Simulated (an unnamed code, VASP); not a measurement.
## MgMo: VASP beside the unnamed code

File INCAR:

```
SYSTEM = MgMo
PREC     = Accurate       ! precision mode
ENCUT    = 520            ! plane-wave cutoff, eV
EDIFF    = 1E-8           ! SCF threshold, eV
ISMEAR   = -1             ! smearing method
SIGMA    = 0.03           ! smearing width, eV
LREAL    = .FALSE.        ! projectors in reciprocal space
LASPH    = .TRUE.         ! aspherical terms in the spheres
NELM     = 60             ! most SCF steps
ALGO     = Normal         ! electronic algorithm
ISIF     = 2              ! what is computed and relaxed
LWAVE    = .FALSE.        ! write WAVECAR
LCHARG   = .FALSE.        ! write CHGCAR
GGA      = PS             ! functional
LEFG     = .TRUE.       
NBANDS   = 15             ! bands
```

The input KPOINTS:

```
regular mesh
0
G
  13 13 13
  0 0 0
```

File POSCAR:

```
MgMo
1.0
    1.4217923006     -0.8208721674      4.9245125883
    0.0000000000      1.6417443350      4.9245125883
   -1.4217923006     -0.8208721674      4.9245125883
Mg Mo
1 1
Direct
    0.0000000000      0.0000000000      0.0000000000
    0.5000000000      0.5000000000      0.5000000000
```

Input for the unnamed code:

```yaml
crystal:
  lattice:
    - [1.4217923006, -0.8208721674, 4.9245125883]
    - [0.0, 1.641744335, 4.9245125883]
    - [-1.4217923006, -0.8208721674, 4.9245125883]
  atoms:
    - { symbol: Mg, position: [0.0, 0.0, 0.0] }
    - { symbol: Mo, position: [0.5, 0.5, 0.5] }
kpoints:
  mp_grid: { grid: [13, 13, 13] }
scf:
  occupations: { method: fermi_dirac, width: 0.03 }
hamiltonian:
  xc: pbesol
  pseudopotentials: { kind: paw }
output:
  forces: true
  stress: true
  eigenvalues: true
  efg: { contact_densities: true }
  write_density: true
  write_potential: true
  elf: true
  volumetric_format: npy
```

Change from the starting cell: volume scaled by 1.03, PAW files.

Alike in both runs: task electric field gradients; functional PBEsol; k mesh 13 × 13 × 13; occupations fermi-dirac, width 0.03 eV; no spin polarisation.

|  | VASP | unnamed code |
| --- | --- | --- |
| version | VASP 6.6.1 | unnamed code |
| potentials or method | VASP PAW PBE potentials, release 64 (Mg, Mo_sv) | PAW with the unnamed code's default frozen-core files, scalar-relativistic |
| plane-wave cutoff (eV) | 520 | 420 |
| valence electrons in the cell | 16 | 24 |

The unnamed code gave:

```
pressure (GPa)                                                : -3.6
traceless stress, the component that is largest in VASP (GPa) : 0.46
size of Vzz on the site where it differs most (V/Å²)          : 16.9
```

Q: Which values does VASP return?

A: Pressure (GPa): -3.4; traceless stress, the component that is largest in VASP (GPa): 0.38; size of Vzz on the site where it differs most (V/Å²): 12.5.

VASP's potentials were made for PBE, not for PBEsol. The functional is the same, so the differences come from potentials, cutoffs and numerics. VASP's potentials hold 16 valence electrons a cell and the unnamed code's 24, so a difference there can come from the potentials and not from the codes.

Cost of the runs:

- unnamed code: 17 s of wall time on 1 thread of an Intel Xeon at 2.5 GHz (Skylake/Cascade Lake), started by `dft run input.yaml --threads 1 --pin off --max-ram 2048MiB --backend cpu --events-out ev --progress --plain --runs-dir out`.

Each time is that of a single run on a host shared with other jobs, which can slow it. A run may also have computed things that aren't shown. The unnamed code was a development build. These times show the scale of the cost.
